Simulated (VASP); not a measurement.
Runs of VASP 6.6.1 on AgCl (rocksalt type). The structure is that of space group Fm-3m (No. 225), or close to it. The cells are those of the table. 

```tsv
task	level	spin	cell	gap on the mesh (eV)	pressure (GPa)
single point	PBE	off	a = 3.967 Å, angles 60.0°, 2 atoms	0.92	-0.1
single point	PBE	off	a = 3.953, b = 3.953, c = 3.997 Å, angles 59.6, 59.6, 60.7°, 2 atoms	0.86	-0.1
single point	PBE	non-collinear, zero start, SOC	a = 3.967 Å, angles 60.0°, 2 atoms	-	-0.1
electric field gradients	PBEsol	off	a = 3.967 Å, angles 60.0°, 2 atoms	0.74	-4.0
electric field gradients	PBE	off	a = 3.967 Å, angles 60.0°, 2 atoms	0.92	-0.1
single point	PBEsol	off	a = 4.019 Å, angles 60.0°, 2 atoms	0.76	(a)
electric field gradients	PBE	off	a = 3.953, b = 3.953, c = 3.997 Å, angles 59.6, 59.6, 60.7°, 2 atoms	0.86	-0.1
```

Alike in all rows: potentials or basis VASP PAW PBE potentials, release 64 (Ag, Cl); k mesh 12 × 12 × 12; cutoff (eV) 520; smearing fermi-dirac 0.08 eV.

Fill in the values left out.

(a) -5.2.

Caveats: the cell stands under tension (at least some runs); semilocal functionals underestimate gaps, and a narrow one can read as zero (at least some runs); the PAW data sets were made with another functional, which shifts forces and pressure a little (at least some runs).

A k mesh can miss the band edges, and rows without SOC leave out spin-orbit coupling on Ag.

Timing: 7 timed runs behind this (inputs of 2 atoms) took 19 to 86 s of wall time each (median 30 s), on one MPI rank of Intel Xeon 6975P-C (Granite Rapids). For example: PBEsol single point, 19 s; PBE single point (2 runs), 20 to 49 s each; PBE single point with spin-orbit coupling, 86 s. Each time covers all that its run computed. The hosts were shared with other jobs, which can slow a run.
